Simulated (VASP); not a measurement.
# Be3Te (P6/mmm) in VASP: relaxation of cell and atoms with PBE

Aim: the relaxation of cell and atoms of Be3Te with PBE.

All numbers are computed with VASP 6.6.1; they aren't measurements. Logs are shortened: lines on timing, memory, paths and dates and some standing lists are left out, and cuts for length are marked.

## (1) The cell of the first run

It takes space group P6/mmm (No. 191, hexagonal). Conventional cell: a = 3.918 Å, b = 3.918 Å, c = 4.184 Å, α = 90.00°, β = 90.00°, γ = 120.00°. Be (site symmetry 6/mmm) has 2 Te at 2.09 Å within 2.8 Å. Be (site symmetry -6m2) has 9 Be at 2.26 to 3.08 Å and 3 Te at 2.26 Å within 3.1 Å. Within 2.8 Å of Te (site symmetry 6/mmm) lie 8 Be at 2.09 to 2.26 Å.

The cell was generated, and may not be a known phase.

## (2) Relaxation of cell and atoms, PBE

Contents of INCAR:

```
ALGO = Normal ; EDIFF = 1E-7
EDIFFG = -0.08 ; ENCUT = 600
GGA = PE ; GGA_COMPAT = False
IBRION = 2 ; ISIF = 3
ISMEAR = 0 ; LASPH = True
LCHARG = False ; LREAL = False
LWAVE = False ; NELM = 120
NELMIN = 4 ; NSW = 36
PREC = Accurate ; SIGMA = 0.2
```

Contents of KPOINTS:

```
k-points
0
Gamma
  6 6 5
```

Contents of POSCAR:

```
Be3Te
1.0
    3.9181497400      0.0000000000      0.0000000000
   -1.9590748700      3.3932172100      0.0000000000
    0.0000000000      0.0000000000      4.1839866700
Be Te
3 1
Direct
    0.0000000000      0.0000000000      0.5000000000
    0.3333333300      0.6666666700      0.0000000000
    0.6666666700      0.3333333300      0.0000000000
    0.0000000000      0.0000000000      0.0000000000
```

Potentials or basis: VASP PAW PBE potentials, release 64 (Be, Te).

The run is started by

```console
$ cat potpaw_PBE.64/Be/POTCAR potpaw_PBE.64/Te/POTCAR > POTCAR
$ mpirun -np 1 vasp_std > vasp.out
```

OUTCAR:

```text
EDIFF = 1E-7
   EDIFFG = -0.08
   ENCUT = 600
   GGA = PE
   IBRION = 2
   ISIF = 3
   ISMEAR = 0
   LASPH = True
   LREAL = False
   NELM = 120
   NELMIN = 4
   NSW = 36
   PREC = Accurate

 ion  position               nearest neighbor table
   1  0.000  0.000  0.500-   4 2.09   4 2.09
   2  0.333  0.667  0.000-   3 2.26   4 2.26   3 2.26   4 2.26   4 2.26   3 2.26
   3  0.667  0.333  0.000-   2 2.26   4 2.26   2 2.26   4 2.26   4 2.26   2 2.26
   4  0.000  0.000  0.000-   1 2.09   1 2.09   3 2.26   2 2.26   2 2.26   3 2.26   3 2.26   2 2.26

  LATTYP: Found a hexagonal cell.
 ALAT       =     3.9181497400
 C/A-ratio  =     1.0678475678

  Lattice vectors:

 A1 = (   3.9181497400,   0.0000000000,   0.0000000000)
 A2 = (  -1.9590748700,   3.3932172100,   0.0000000000)
 A3 = (   0.0000000000,   0.0000000000,   4.1839866700)

Analysis of symmetry for initial positions (statically):
=====================================================================
 Subroutine PRICEL returns:
 Original cell was already a primitive cell.

 Routine SETGRP: Setting up the symmetry group for a
 hexagonal supercell.

 Subroutine GETGRP returns: Found 24 space group operations
 (whereof 24 operations were pure point group operations)
 out of a pool of 24 trial point group operations.

The static configuration has the point symmetry D_6h.

Analysis of symmetry for dynamics (positions and initial velocities):
=====================================================================
 Subroutine PRICEL returns:
 Original cell was already a primitive cell.

 Routine SETGRP: Setting up the symmetry group for a
 hexagonal supercell.

 Subroutine GETGRP returns: Found 24 space group operations
 (whereof 24 operations were pure point group operations)
 out of a pool of 24 trial point group operations.

The dynamic configuration has the point symmetry D_6h.

 Subroutine INISYM returns: Found 24 space group operations
 (whereof 24 operations are pure point group operations),
 and found     1 'primitive' translations

----------------------------------------------------------------------------------------

                                     Primitive cell

  volume of cell :      55.6267

  direct lattice vectors                    reciprocal lattice vectors
     3.918149740  0.000000000  0.000000000     0.255222507  0.147352783  0.000000000
    -1.959074870  3.393217210  0.000000000     0.000000000  0.294705566  0.000000000
     0.000000000  0.000000000  4.183986670     0.000000000  0.000000000  0.239006498

  length of vectors
     3.918149740  3.918149739  4.183986670     0.294705566  0.294705566  0.239006498

  position of ions in fractional coordinates (direct lattice)
     0.000000000  0.000000000  0.500000000
     0.333333330  0.666666670  0.000000000
[... 71 lines left out ...]
   ISPIN  =      1    spin polarized calculation?
   LNONCOLLINEAR =      F non collinear calculations
   LSORBIT =      F    spin-orbit coupling
   LASPH  =      T    aspherical Exc in radial PAW
   ENCUT  =  600.0 eV  44.10 Ry    6.64 a.u.   7.83  7.83  8.36*2*pi/ulx,y,z
   NELM   =    120;   NELMIN=  4; NELMDL= -5     # of ELM steps
   EDIFF  = 0.1E-06   stopping-criterion for ELM
   LREAL  =      F    real-space projection
   EDIFFG = -.8E-01   stopping-criterion for IOM
   NSW    =     36    number of steps for IOM
   IBRION =      2    ionic relax: 0-MD 1-quasi-New 2-CG
   NFREE  =      1    steps in history (QN), initial steepest desc. (CG)
   ISIF   =      3    stress and relaxation
   ISYM   =      2    0-nonsym 1-usesym 2-fastsym
   POTIM  = 0.5000    time-step for ionic-motion
   TEBEG  =    0.0;   TEEND  =   0.0 temperature during run
   PSTRESS=    0.0 pullay stress
   NELECT =      12.0000    total number of electrons
   NUPDOWN=      -1.0000    fix difference up-down
   EMIN   =  10.00;   EMAX   =-10.00  energy-range for DOS
   EFERMI =   0.00;   METHOD = LEGACY
   ISMEAR =     0;   SIGMA  =   0.20  broadening in eV -4-tet -1-fermi 0-gaus
   EFERMI_NEDOS =   21; number of points for ismear=-14 and -15
   IALGO  =     38    algorithm
   IMIX   =      4    mixing-type and parameters
     AMIX     =   0.40;   BMIX     =  1.00
     AMIX_MAG =   1.60;   BMIX_MAG =  1.00
  volume/ion in A,a.u.               =      13.91        93.85
  Fermi-wavevector in a.u.,A,eV,Ry     =   0.981840  1.855409 13.116161  0.964011
  Thomas-Fermi vector in A             =   2.112878
   LORBIT       =      0    0 simple, 1 ext, 2 COOP (PROOUT), +10 PAW based schemes
   GGA     = PE    functional components
   LHFCALC =     F    Hartree Fock is set to
   AEXX    =    0.0000 exact exchange contribution
   IVDW    =     0    specifies the selected vdW correction
   LEPSILON=     F    determine dielectric tensor
   LRPA    =     F    only Hartree local field effects (RPA)
 conjugate gradient relaxation of ions
 non-spin polarized calculation
 Gauss-broadening in eV      SIGMA  =   0.20
  energy-cutoff  :      600.00
  volume of cell :       55.63
 maximum number of plane-waves:      1883
 NGX is ok and might be reduce to    32

--------------------------------------- Ionic step        1  -------------------------------------------

 number of electron      12.0000000 magnetization

 Free energy of the ion-electron system (eV)
  ---------------------------------------------------
  ext. energy  EPLUGINS =         0.00000000
  ---------------------------------------------------
  free energy    TOTEN  =        -6.42633605 eV

  energy without entropy =       -6.37015019  energy(sigma->0) =       -6.39824312

 E-fermi :   7.6396     XC(G=0):  -9.8477

 val. band max:        7.5866510675   @ k =   0.1667  -0.0000   0.0000
 cond. band min:       7.6470724545   @ k =   0.3333   0.1667   0.4000
 fundamental gap:      0.0604213870
 Fermi energy:         7.6396183718

 k-point     1 :       0.0000    0.0000    0.0000
  band No.  band energies     occupation
      1      -8.0746      2.00000
      2       0.5087      2.00000
      3       2.7820      2.00000
      4       2.7820      2.00000
      5       6.1215      2.00000
      6       6.1215      2.00000
      7       6.1616      2.00000
      8       7.5725      1.36492
      9      10.4764      0.00000
     10      12.1899      0.00000
[... 447 lines left out ...]
--------------------------------------- Ionic step        6  -------------------------------------------

 number of electron      12.0000001 magnetization

 Free energy of the ion-electron system (eV)
  ---------------------------------------------------
  ext. energy  EPLUGINS =         0.00000000
  ---------------------------------------------------
  free energy    TOTEN  =        -8.70363320 eV

  energy without entropy =       -8.67702867  energy(sigma->0) =       -8.69033094

 E-fermi :   4.1299     XC(G=0):  -8.4454

 val. band max:        4.0039075407   @ k =   0.3333   0.3333   0.2000
 cond. band min:       4.2580683874   @ k =   0.3333   0.3333   0.2000
 fundamental gap:      0.2541608468
 Fermi energy:         4.1299139279

 k-point     1 :       0.0000    0.0000    0.0000
  band No.  band energies     occupation
      1      -9.5678      2.00000
      2      -1.4093      2.00000
      3       0.0423      2.00000
      4       0.0423      2.00000
      5       2.1497      2.00000
      6       2.5899      2.00000
      7       3.3369      2.00000
      8       3.3369      2.00000
      9       6.4918      0.00000
     10       7.1103      0.00000
[... 289 lines left out ...]
  FREE ENERGIE OF THE ION-ELECTRON SYSTEM (eV)
  ---------------------------------------------------
  free  energy   TOTEN  =        -8.7036332015 eV

  energy  without entropy=       -8.6770286727  energy(sigma->0) =       -8.69033094

 reached required accuracy - stopping structural energy minimisation
```

Run time: 64 s. Hardware: 1 thread of Intel Xeon 8481C, shared host; peak memory 0.2 GiB.

Results:

```
Free energy                           : -8.7036 eV
Relaxed volume                        : 20.82 Å³/atom
Relaxed cell                          : a = 4.435 Å, b = 4.435 Å, c = 4.890 Å, α = 90.00°, β = 90.00°, γ = 120.00°
Space group after relaxing (to 0.1 Å) : P6/mmm (No. 191)
Energy gained by relaxing             : 569.3 meV/atom
Ionic steps                           : 6
Pressure after relaxing               : 0.0 GPa
Band gap on the k mesh                : zero (bands 6 and 7 overlap by 2.06 eV)
```

The path:
```csv
step,energy change (eV),largest force (eV/Å),pressure (GPa),volume (Å³)
1,0.0000,0.0000,37.74,55.63
2,-2.2418,0.0000,-1.43,86.39
3,-2.2567,0.0000,0.44,82.10
4,-2.2579,0.0000,0.00,83.02
5,-2.2746,0.0000,-0.06,83.20
6,-2.2773,0.0000,0.00,83.30
```

Final structure:
```
Be Te
1.0
     4.43519    0.00000    0.00000
    -2.21759    3.84098    0.00000
     0.00000    0.00000    4.88973
Be Te
3 1
Direct
  0.00000 0.00000 0.50000
  0.33333 0.66667 0.00000
  0.66667 0.33333 0.00000
  0.00000 0.00000 0.00000
```

Levels at points of the mesh, in eV from the Fermi level:
```tsv
k point	band 2	band 3	band 4	band 5	band 6	band 7	band 8	band 9	band 10
(0.00, 0.00, 0.00)	-5.54	-4.09	-4.09	-1.98	-1.54	-0.79	-0.79	2.36	2.98
(0.50, 0.00, 0.00)	-7.48	-5.44	-4.89	-1.71	-0.75	0.49	1.19	3.04	3.29
```

Caveat: the volume moved by over 15 % at a fixed basis, so the end points are rough; spin-orbit coupling is left out, which moves the levels of the heavy elements.

The gap in the log of VASP goes by the Fermi energy; the results here count the filled bands.